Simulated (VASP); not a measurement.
# Na (Fm-3m) in VASP: single point with PBE

Aim: the single point of Na with PBE.

Everything below comes from runs of VASP 6.6.1. Logs are shortened: lines on timing, memory, paths and dates and some standing lists are left out, and cuts for length are marked.

### 1 The cell of the first run

It takes space group Fm-3m (No. 225, cubic). The conventional cell has a = 5.288 Å, b = 5.288 Å, c = 5.288 Å, α = 90.00°, β = 90.00°, γ = 90.00°. Within 4.9 Å of Na (site symmetry m-3m) lie 12 Na at 3.74 Å.

This isn't the form of Na at room conditions, which is bcc.

### 2 Single point, PBE (36.97 Å³/atom)

The input, INCAR:

```
SYSTEM = Na
ALGO = Normal
EDIFF = 1E-6
ENCUT = 520
GGA = PE
ISIF = 2
ISMEAR = -1
LASPH = .True.
LCHARG = .True.
LELF = .True.
LREAL = .False.
LVHAR = .True.
LWAVE = .False.
NBANDS = 10
NELM = 100
PREC = Accurate
SIGMA = 0.1
```

The input, KPOINTS:

```
k-points
0
Gamma
  14 14 14
  0 0 0
```

The input, POSCAR:

```
Na
1.0
    0.0000000000      2.6440235555      2.6440235555
    2.6440235555      0.0000000000      2.6440235555
    2.6440235555      2.6440235555      0.0000000000
Na
1
Direct
    0.0000000000      0.0000000000      0.0000000000
```

Potentials or basis: VASP PAW PBE potentials, release 64 (Na_pv).

Launch:

```sh
> cat potpaw_PBE.64/Na_pv/POTCAR > POTCAR
> mpirun -np 1 vasp_std > vasp.out
```

OUTCAR:

```text
SYSTEM = Na
   EDIFF = 1E-6
   ENCUT = 520
   GGA = PE
   ISIF = 2
   ISMEAR = -1
   LASPH = .True.
   LREAL = .False.
   NELM = 100
   PREC = Accurate

 ion  position               nearest neighbor table
   1  0.000  0.000  0.000-

  LATTYP: Found a face centered cubic cell.
 ALAT       =     5.2880471110

  Lattice vectors:

 A1 = (   0.0000000000,   2.6440235555,   2.6440235555)
 A2 = (   2.6440235555,   0.0000000000,   2.6440235555)
 A3 = (   2.6440235555,   2.6440235555,   0.0000000000)

Analysis of symmetry for initial positions (statically):
=====================================================================
 Subroutine PRICEL returns:
 Original cell was already a primitive cell.

 Routine SETGRP: Setting up the symmetry group for a
 face centered cubic supercell.

 Subroutine GETGRP returns: Found 48 space group operations
 (whereof 48 operations were pure point group operations)
 out of a pool of 48 trial point group operations.

The static configuration has the point symmetry O_h .

Analysis of symmetry for dynamics (positions and initial velocities):
=====================================================================
 Subroutine PRICEL returns:
 Original cell was already a primitive cell.

 Routine SETGRP: Setting up the symmetry group for a
 face centered cubic supercell.

 Subroutine GETGRP returns: Found 48 space group operations
 (whereof 48 operations were pure point group operations)
 out of a pool of 48 trial point group operations.

The dynamic configuration has the point symmetry O_h .

 Subroutine INISYM returns: Found 48 space group operations
 (whereof 48 operations are pure point group operations),
 and found     1 'primitive' translations

----------------------------------------------------------------------------------------

                                     Primitive cell

  volume of cell :      36.9680

  direct lattice vectors                    reciprocal lattice vectors
     0.000000000  2.644023556  2.644023556    -0.189105728  0.189105728  0.189105728
     2.644023556  0.000000000  2.644023556     0.189105728 -0.189105728  0.189105728
     2.644023556  2.644023556  0.000000000     0.189105728  0.189105728 -0.189105728

  length of vectors
     3.739213971  3.739213971  3.739213971     0.327540729  0.327540729  0.327540729

  position of ions in fractional coordinates (direct lattice)
     0.000000000  0.000000000  0.000000000

  ion indices of the primitive-cell ions
   primitive index   ion index
                 1           1

----------------------------------------------------------------------------------------

 KPOINTS: k-points

Automatic generation of k-mesh.
 Grid dimensions read from file:
 generate k-points for:   14   14   14

 Generating k-lattice:

  Cartesian coordinates                     Fractional coordinates (reciprocal lattice)
    -0.013507552  0.013507552  0.013507552     0.071428571  0.000000000  0.000000000
     0.013507552 -0.013507552  0.013507552     0.000000000  0.071428571  0.000000000
     0.013507552  0.013507552 -0.013507552     0.000000000  0.000000000  0.071428571

  Length of vectors
     0.023395766  0.023395766  0.023395766

  Shift w.r.t. Gamma in fractional coordinates (k-lattice)
     0.000000000  0.000000000  0.000000000

 Subroutine IBZKPT returns following result:
 ===========================================

 Found    104 irreducible k-points:

 Following reciprocal coordinates:
            Coordinates               Weight
  0.000000  0.000000  0.000000      1.000000
  0.071429  0.000000  0.000000      8.000000
  0.142857  0.000000  0.000000      8.000000
  0.214286  0.000000  0.000000      8.000000
  0.285714  0.000000  0.000000      8.000000
  0.357143  0.000000  0.000000      8.000000
[... 16 lines left out ...]
  0.214286  0.142857  0.000000     24.000000
  0.285714  0.142857  0.000000     24.000000
 [... further k-points ...]
   k-points           NKPTS =    104   k-points in BZ     NKDIM =    104   number of bands    NBANDS=     10
   number of dos      NEDOS =    301   number of ions     NIONS =      1
   total plane-waves  NPLWV =  21952
   dimension x,y,z NGX =    28 NGY =   28 NGZ =   28
   dimension x,y,z NGXF=    56 NGYF=   56 NGZF=   56
   ions per type =               1
   NGX,Y,Z   is equivalent  to a cutoff of  12.45, 12.45, 12.45 a.u.
   NGXF,Y,Z  is equivalent  to a cutoff of  24.90, 24.90, 24.90 a.u.
 SYSTEM =  Na
   PREC   = accura    normal or accurate (medium, high low for compatibility)
   ISTART =      0    job   : 0-new  1-cont  2-samecut
   ICHARG =      2    charge: 1-file 2-atom 10-const
   ISPIN  =      1    spin polarized calculation?
   LNONCOLLINEAR =      F non collinear calculations
   LSORBIT =      F    spin-orbit coupling
   LASPH  =      T    aspherical Exc in radial PAW
   ENCUT  =  520.0 eV  38.22 Ry    6.18 a.u.   6.95  6.95  6.95*2*pi/ulx,y,z
   NELM   =    100;   NELMIN=  2; NELMDL= -5     # of ELM steps
   EDIFF  = 0.1E-05   stopping-criterion for ELM
   LREAL  =      F    real-space projection
   EDIFFG = 0.1E-04   stopping-criterion for IOM
   NSW    =      0    number of steps for IOM
   IBRION =     -1    ionic relax: 0-MD 1-quasi-New 2-CG
   NFREE  =      0    steps in history (QN), initial steepest desc. (CG)
   ISIF   =      2    stress and relaxation
   ISYM   =      2    0-nonsym 1-usesym 2-fastsym
   POTIM  = 0.5000    time-step for ionic-motion
   TEBEG  =    0.0;   TEEND  =   0.0 temperature during run
   PSTRESS=    0.0 pullay stress
   NELECT =       7.0000    total number of electrons
   NUPDOWN=      -1.0000    fix difference up-down
   EMIN   =  10.00;   EMAX   =-10.00  energy-range for DOS
   EFERMI =   0.00;   METHOD = LEGACY
   ISMEAR =    -1;   SIGMA  =   0.10  broadening in eV -4-tet -1-fermi 0-gaus
   EFERMI_NEDOS =   21; number of points for ismear=-14 and -15
   IALGO  =     38    algorithm
   IMIX   =      4    mixing-type and parameters
     AMIX     =   0.40;   BMIX     =  1.00
     AMIX_MAG =   1.60;   BMIX_MAG =  1.00
  volume/ion in A,a.u.               =      36.97       249.47
  Fermi-wavevector in a.u.,A,eV,Ry     =   0.940082  1.776497 12.024194  0.883753
  Thomas-Fermi vector in A             =   2.067458
   LORBIT       =      0    0 simple, 1 ext, 2 COOP (PROOUT), +10 PAW based schemes
   GGA     = PE    functional components
   LHFCALC =     F    Hartree Fock is set to
   AEXX    =    0.0000 exact exchange contribution
   IVDW    =     0    specifies the selected vdW correction
   LEPSILON=     F    determine dielectric tensor
   LRPA    =     F    only Hartree local field effects (RPA)
 non-spin polarized calculation
  energy-cutoff  :      520.00
  volume of cell :       36.97
 maximum number of plane-waves:      1010
   NGX = 13   NGY = 13   NGZ = 13

 number of electron       6.9999995 magnetization

 Free energy of the ion-electron system (eV)
  ---------------------------------------------------
  ext. energy  EPLUGINS =         0.00000000
  ---------------------------------------------------
  free energy    TOTEN  =        -1.32027287 eV

  energy without entropy =       -1.30575219  energy(sigma->0) =       -1.31301253

 E-fermi :   0.3383     XC(G=0):  -6.5091

 val. band max:        0.2467301020   @ k =   0.5000   0.3571   0.1429
 cond. band min:       0.3527481931   @ k =   0.5000   0.2857   0.0714
 fundamental gap:      0.1060180911
 Fermi energy:         0.3382769518

 k-point     1 :       0.0000    0.0000    0.0000
  band No.  band energies     occupation
      1     -24.5584      2.00000
      2     -24.5584      2.00000
      3     -24.5584      2.00000
      4      -2.9482      2.00000
      5      11.4474      0.00000
      6      11.4474      0.00000
      7      11.4474      0.00000
      8      12.5480      0.00000
      9      13.0294      0.00000
     10      13.0294      0.00000

 k-point     2 :       0.0714    0.0000    0.0000
  band No.  band energies     occupation
      1     -24.5602      2.00000
      2     -24.5587      2.00000
      3     -24.5587      2.00000
      4      -2.8630      2.00000
      5      10.1278      0.00000
      6      11.2697      0.00000
      7      11.2697      0.00000
      8      12.6240      0.00000
      9      13.3404      0.00000
     10      13.3404      0.00000

 k-point     3 :       0.1429    0.0000    0.0000
  band No.  band energies     occupation
      1     -24.5651      2.00000
      2     -24.5594      2.00000
      3     -24.5594      2.00000
      4      -2.6083      2.00000
      5       8.3716      0.00000
      6      10.9539      0.00000
      7      10.9539      0.00000
      8      12.2691      0.00000
      9      13.9828      0.00000
     10      13.9829      0.00000

 k-point     4 :       0.2143    0.0000    0.0000
  band No.  band energies     occupation
      1     -24.5722      2.00000
      2     -24.5604      2.00000
      3     -24.5603      2.00000
      4      -2.1867      2.00000
      5       6.6750      0.00000
      6      10.6868      0.00000
      7      10.6868      0.00000
      8      11.9334      0.00000
      9      13.5144      0.00000
     10      13.5144      0.00000
[... 222 lines left out ...]
 k-point    22 :       0.1429    0.1429    0.0000
  band No.  band energies     occupation
      1     -24.5649      2.00000
      2     -24.5609      2.00000
      3     -24.5609      2.00000
      4      -2.4955      2.00000
      5       9.3208      0.00000
      6       9.7978      0.00000
      7       9.7978      0.00000
      8      11.1485      0.00000
      9      12.8210      0.00000
     10      15.4935      0.00000

 k-point    23 :       0.2143    0.1429    0.0000
  band No.  band energies     occupation
      1     -24.5695      2.00000
      2     -24.5621      2.00000
      3     -24.5618      2.00000
      4      -2.1867      2.00000
      5       7.9579      0.00000
      6       9.4100      0.00000
      7       9.6897      0.00000
      8      10.7602      0.00000
      9      12.3479      0.00000
     10      15.3329      0.00000

 k-point    24 :       0.2857    0.1429    0.0000
  band No.  band energies     occupation
      1     -24.5759      2.00000
      2     -24.5633      2.00000
      3     -24.5629      2.00000
      4      -1.7129      2.00000
      5       6.3613      0.00000
      6       9.1568      0.00000
      7       9.3010      0.00000
      8      10.4489      0.00000
      9      12.8326      0.00000
     10      15.1134      0.00000

 [... further k-points ...]

------------------------ aborting loop because EDIFF is reached ----------------------------------------

  FORCE on cell =-STRESS in cart. coord.  units (eV):
  Direction    XX          YY          ZZ          XY          YZ          ZX
  --------------------------------------------------------------------------------------
  -------------------------------------------------------------------------------------
  Total       -0.0018464     -0.0018464     -0.0018464     -0.0000000     -0.0000000      0.0000000
  in kB       -0.0800231     -0.0800231     -0.0800231     -0.0000000     -0.0000000      0.0000000
  external PRESSURE =      -0.0800231 kB  Pullay stress =       0.0000000 kB

 VOLUME and BASIS-vectors are now :
 -----------------------------------------------------------------------------
  energy-cutoff  :      520.00
  volume of cell :       36.97
      direct lattice vectors                 reciprocal lattice vectors
     0.000000000  2.644023556  2.644023556    -0.189105728  0.189105728  0.189105728
     2.644023556  0.000000000  2.644023556     0.189105728 -0.189105728  0.189105728
     2.644023556  2.644023556  0.000000000     0.189105728  0.189105728 -0.189105728

 POSITION                                       TOTAL-FORCE (eV/Angst)
 -----------------------------------------------------------------------------------
      0.00000      0.00000      0.00000         0.000000      0.000000     -0.000000
 -----------------------------------------------------------------------------------
    total drift:                               -0.000000     -0.000000     -0.000000

  FREE ENERGIE OF THE ION-ELECTRON SYSTEM (eV)
  ---------------------------------------------------
  free  energy   TOTEN  =        -1.3202728693 eV

  energy  without entropy=       -1.3057521885  energy(sigma->0) =       -1.31301253
```

It took 17 s on 1 thread of Intel Xeon Platinum 8259CL at 2.50GHz (Skylake/Cascade Lake), shared host; peak memory 0.16 GiB.

Results:

```
Free energy            : -1.3203 eV
Pressure               : 0.0 GPa
Band gap on the k mesh : zero (an odd number of electrons rules out a gap without spin polarisation)
```

The gap in the log of VASP goes by the Fermi energy; the results here count the filled bands.